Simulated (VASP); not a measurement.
# SeF (P6_3/mmc) in VASP: a series of runs

The runs below take SeF through single point, with PBEsol, PBEsol+D3(BJ).

Everything below comes from runs of VASP 6.6.1. Logs are shortened: lines on timing, memory, paths and dates and some standing lists are left out, and cuts for length are marked.

## Step 1: The cell of the first run

It takes space group P6_3/mmc (No. 194, hexagonal). Conventional cell: a = 3.827 Å, b = 3.827 Å, c = 6.192 Å, α = 90.00°, β = 90.00°, γ = 120.00°. Se (site symmetry -3m) has 6 F at 2.70 Å and 2 Se at 3.10 Å within 3.6 Å. Within 3.6 Å of F (site symmetry -6m2) lie 6 Se at 2.70 Å.

## Step 2: Single point, PBEsol

File INCAR:

```
PREC = Accurate
ENCUT = 600
EDIFF = 1E-6
ISMEAR = -1
SIGMA = 0.1
LREAL = F
LASPH = T
NELM = 120
ALGO = Normal
ISIF = 2
LWAVE = F
LCHARG = T
GGA = PS
LELF = T
LVHAR = T
NBANDS = 21
GGA_COMPAT = F
```

File KPOINTS:

```
regular mesh
0
Gamma
  5 5 3
```

File POSCAR:

```
SeF
1.0
    3.8271350000      0.0000000000      0.0000000000
   -1.9135670000      3.3143990000      0.0000000000
    0.0000000000      0.0000000000      6.1922000000
Se F
2 2
Direct
    0.0000000000      0.0000000000      0.0000000000
    0.0000000000      0.0000000000      0.5000000000
    0.3333300000      0.6666700000      0.2500000000
    0.6666600000      0.3333300000      0.7500000000
```

Potentials or basis: VASP PAW PBE potentials, release 64 (Se, F).

Started as:

```
$ cat potpaw_PBE.64/Se/POTCAR potpaw_PBE.64/F/POTCAR > POTCAR
$ mpirun -np 1 vasp_std > vasp.out
```

OUTCAR:

```text
PREC = Accurate
   ENCUT = 600
   EDIFF = 1E-6
   ISMEAR = -1
   LREAL = F
   LASPH = T
   NELM = 120
   ISIF = 2
   GGA = PS

 ion  position               nearest neighbor table
   1  0.000  0.000  0.000-
   2  0.000  0.000  0.500-
   3  0.333  0.667  0.250-
   4  0.667  0.333  0.750-

  LATTYP: Found a hexagonal cell.
 ALAT       =     3.8271350000
 C/A-ratio  =     1.6179727133

  Lattice vectors:

 A1 = (   3.8271350000,   0.0000000000,   0.0000000000)
 A2 = (  -1.9135670000,   3.3143990000,   0.0000000000)
 A3 = (   0.0000000000,   0.0000000000,   6.1922000000)

Analysis of symmetry for initial positions (statically):
=====================================================================
 Subroutine PRICEL returns:
 Original cell was already a primitive cell.

 Routine SETGRP: Setting up the symmetry group for a
 hexagonal supercell.

 Subroutine GETGRP returns: Found  4 space group operations
 (whereof  2 operations were pure point group operations)
 out of a pool of 24 trial point group operations.

The static configuration has the point symmetry C_2 .
 The point group associated with its full space group is C_2v.

Analysis of symmetry for dynamics (positions and initial velocities):
=====================================================================
 Subroutine PRICEL returns:
 Original cell was already a primitive cell.

 Routine SETGRP: Setting up the symmetry group for a
 hexagonal supercell.

 Subroutine GETGRP returns: Found  4 space group operations
 (whereof  2 operations were pure point group operations)
 out of a pool of 24 trial point group operations.

The dynamic configuration has the point symmetry C_2 .
 The point group associated with its full space group is C_2v.

 Subroutine INISYM returns: Found  4 space group operations
 (whereof  2 operations are pure point group operations),
 and found     1 'primitive' translations

----------------------------------------------------------------------------------------

                                     Primitive cell

  volume of cell :      78.5459

  direct lattice vectors                    reciprocal lattice vectors
     3.827135000  0.000000000  0.000000000     0.261292063  0.150856873  0.000000000
[... 77 lines left out ...]
   ISPIN  =      1    spin polarized calculation?
   LNONCOLLINEAR =      F non collinear calculations
   LSORBIT =      F    spin-orbit coupling
   LASPH  =      T    aspherical Exc in radial PAW
   ENCUT  =  600.0 eV  44.10 Ry    6.64 a.u.   7.64  7.64 12.37*2*pi/ulx,y,z
   NELM   =    120;   NELMIN=  2; NELMDL= -5     # of ELM steps
   EDIFF  = 0.1E-05   stopping-criterion for ELM
   LREAL  =      F    real-space projection
   EDIFFG = 0.1E-04   stopping-criterion for IOM
   NSW    =      0    number of steps for IOM
   IBRION =     -1    ionic relax: 0-MD 1-quasi-New 2-CG
   NFREE  =      0    steps in history (QN), initial steepest desc. (CG)
   ISIF   =      2    stress and relaxation
   ISYM   =      2    0-nonsym 1-usesym 2-fastsym
   POTIM  = 0.5000    time-step for ionic-motion
   TEBEG  =    0.0;   TEEND  =   0.0 temperature during run
   PSTRESS=    0.0 pullay stress
   NELECT =      26.0000    total number of electrons
   NUPDOWN=      -1.0000    fix difference up-down
   EMIN   =  10.00;   EMAX   =-10.00  energy-range for DOS
   EFERMI =   0.00;   METHOD = LEGACY
   ISMEAR =    -1;   SIGMA  =   0.10  broadening in eV -4-tet -1-fermi 0-gaus
   EFERMI_NEDOS =   21; number of points for ismear=-14 and -15
   IALGO  =     38    algorithm
   IMIX   =      4    mixing-type and parameters
     AMIX     =   0.40;   BMIX     =  1.00
     AMIX_MAG =   1.60;   BMIX_MAG =  1.00
  volume/ion in A,a.u.               =      19.64       132.51
  Fermi-wavevector in a.u.,A,eV,Ry     =   1.132465  2.140048 17.449157  1.282477
  Thomas-Fermi vector in A             =   2.269166
   LORBIT       =      0    0 simple, 1 ext, 2 COOP (PROOUT), +10 PAW based schemes
   GGA     = PS    functional components
   LHFCALC =     F    Hartree Fock is set to
   AEXX    =    0.0000 exact exchange contribution
   IVDW    =     0    specifies the selected vdW correction
   LEPSILON=     F    determine dielectric tensor
   LRPA    =     F    only Hartree local field effects (RPA)
 non-spin polarized calculation
  energy-cutoff  :      600.00
  volume of cell :       78.55
 maximum number of plane-waves:      2653
   NGX = 15   NGY = 15   NGZ = 25

 number of electron      26.0000000 magnetization

 Free energy of the ion-electron system (eV)
  ---------------------------------------------------
  ext. energy  EPLUGINS =         0.00000000
  ---------------------------------------------------
  free energy    TOTEN  =       -10.70328450 eV

  energy without entropy =      -10.47931378  energy(sigma->0) =      -10.59129914

 E-fermi :   1.0313     XC(G=0):  -9.2993

 val. band max:        0.9570012277   @ k =  -0.2000  -0.4000   0.0000
 cond. band min:       1.0460207353   @ k =  -0.2000  -0.4000   0.0000
 fundamental gap:      0.0890195076
 Fermi energy:         1.0312524331

 k-point     1 :       0.0000    0.0000    0.0000
  band No.  band energies     occupation
      1     -20.8481      2.00000
      2     -20.7195      2.00000
      3     -11.8515      2.00000
      4     -11.2670      2.00000
      5      -2.5845      2.00000
      6      -2.5845      2.00000
[... 421 lines left out ...]
     20      12.2749      0.00000
     21      13.5794      0.00000

------------------------ aborting loop because EDIFF is reached ----------------------------------------

  FORCE on cell =-STRESS in cart. coord.  units (eV):
  Direction    XX          YY          ZZ          XY          YZ          ZX
  --------------------------------------------------------------------------------------
  -------------------------------------------------------------------------------------
  Total       -2.7005594     -2.7003793     -8.0374087     -0.0000004      0.0000000      0.0000000
  in kB      -55.0859416    -55.0822675   -163.9468541     -0.0000083      0.0000000      0.0000000
  external PRESSURE =     -91.3716877 kB  Pullay stress =       0.0000000 kB

 VOLUME and BASIS-vectors are now :
 -----------------------------------------------------------------------------
  energy-cutoff  :      600.00
  volume of cell :       78.55
      direct lattice vectors                 reciprocal lattice vectors
     3.827135000  0.000000000  0.000000000     0.261292063  0.150856873  0.000000000
    -1.913567000  3.314399000  0.000000000     0.000000000  0.301713825  0.000000000
     0.000000000  0.000000000  6.192200000     0.000000000  0.000000000  0.161493492

 POSITION                                       TOTAL-FORCE (eV/Angst)
 -----------------------------------------------------------------------------------
      0.00000      0.00000      0.00000         0.000018      0.000000     -0.000000
      0.00000      0.00000      3.09610         0.000018      0.000000     -0.000000
     -0.00002      2.20961      1.54805        -0.000018      0.000078     -0.000000
      1.91355      1.10479      4.64415        -0.000018     -0.000078      0.000000
 -----------------------------------------------------------------------------------
    total drift:                               -0.000002     -0.000000      0.000000

  FREE ENERGIE OF THE ION-ELECTRON SYSTEM (eV)
  ---------------------------------------------------
  free  energy   TOTEN  =       -10.7032845010 eV

  energy  without entropy=      -10.4793137760  energy(sigma->0) =      -10.59129914
```

OSZICAR:

```text
N       E                     dE             d eps       ncg     rms          rms(c)
DAV:   1     0.142015754468E+03    0.14202E+03   -0.13867E+04   756   0.124E+03
DAV:   2    -0.428314096654E+01   -0.14630E+03   -0.14234E+03  1010   0.239E+02
DAV:   3    -0.131084353036E+02   -0.88253E+01   -0.87195E+01   916   0.584E+01
DAV:   4    -0.131669285953E+02   -0.58493E-01   -0.58443E-01   861   0.548E+00
DAV:   5    -0.131672647623E+02   -0.33617E-03   -0.33615E-03   911   0.417E-01    0.905E+00
DAV:   6    -0.115138611060E+02    0.16534E+01   -0.14690E+01   771   0.253E+01    0.905E+00
DAV:   7    -0.107919930739E+02    0.72187E+00   -0.52059E+00   821   0.133E+01    0.213E+00
DAV:   8    -0.107544839814E+02    0.37509E-01   -0.64088E-01   897   0.509E+00    0.187E+00
DAV:   9    -0.107041892365E+02    0.50295E-01   -0.20552E-01   900   0.313E+00    0.422E-01
DAV:  10    -0.107036522755E+02    0.53696E-03   -0.15626E-02   816   0.750E-01    0.136E-01
DAV:  11    -0.107035547627E+02    0.97513E-04   -0.36293E-03   917   0.351E-01    0.125E-01
DAV:  12    -0.107032917062E+02    0.26306E-03   -0.10796E-03   911   0.204E-01    0.224E-02
DAV:  13    -0.107032849892E+02    0.67170E-05   -0.48305E-05   916   0.438E-02    0.106E-02
DAV:  14    -0.107032845010E+02    0.48817E-06   -0.60549E-06   836   0.161E-02
   1 F= -.10703285E+02 E0= -.10591299E+02  d E =-.223971E+00
```

Wall time 37 s (1 thread of Intel Xeon 8481C, shared host); peak memory 0.23 GiB.

Results:

* Free energy: -10.7033 eV
* Pressure: -9.1 GPa
* Band gap on the k mesh: zero (bands 13 and 14 overlap by 0.24 eV)

Stress tensor (GPa, compression positive):
```
 -5.51   0.00   0.00
  0.00  -5.51   0.00
  0.00   0.00 -16.39
```

Caveat: the k points lie up to 0.38 Å⁻¹ apart; the PAW data sets were made with another functional, which shifts forces and pressure a little.

## Step 3: Single point, PBEsol+D3(BJ)

File INCAR:

```
ALGO = Normal ; EDIFF = 1E-6
ENCUT = 600 ; GGA = PS
GGA_COMPAT = F ; ISIF = 2
ISMEAR = -1 ; IVDW = 12
LASPH = T ; LCHARG = F
LREAL = F ; LWAVE = F
NBANDS = 21 ; NELM = 120
PREC = Accurate ; SIGMA = 0.0313
```

File KPOINTS:

```
k-points
0
Gamma
  5 5 3
```

POSCAR is that of step 2.

Potentials or basis: VASP PAW PBE potentials, release 64 (Se, F).

Started as:

```
$ cat potpaw_PBE.64/Se/POTCAR potpaw_PBE.64/F/POTCAR > POTCAR
$ mpirun -np 1 vasp_std > vasp.out
```

It took 32 s on 1 thread of Intel Xeon 8481C, shared host; peak memory 0.23 GiB.

Results (log left out):

| Property | Result |
| --- | --- |
| Free energy | -11.1481 eV |
| Pressure | -10.2 GPa |
| Band gap on the k mesh | zero (bands 13 and 14 overlap by 0.24 eV) |
| Dispersion energy per atom | -0.138 eV |

Stress tensor (GPa, compression positive):
```
 -6.86   0.00   0.00
  0.00  -6.86   0.00
  0.00   0.00 -16.80
```

Levels at points of the mesh, in eV from the Fermi level:
| k point | band 9 | band 10 | band 11 | band 12 | band 13 | band 14 | band 15 | band 16 | band 17 | band 18 |
| --- | --- | --- | --- | --- | --- | --- | --- | --- | --- | --- |
| (0.00, 0.00, 0.00) | -3.42 | -3.42 | -3.05 | 0.08 | 0.08 | 0.32 | 0.32 | 1.96 | 6.91 | 9.12 |

Caveat: the k points lie up to 0.38 Å⁻¹ apart; three body term missing; the PAW data sets were made with another functional, which shifts forces and pressure a little.

The gap in the log of VASP goes by the Fermi energy; the results here count the filled bands.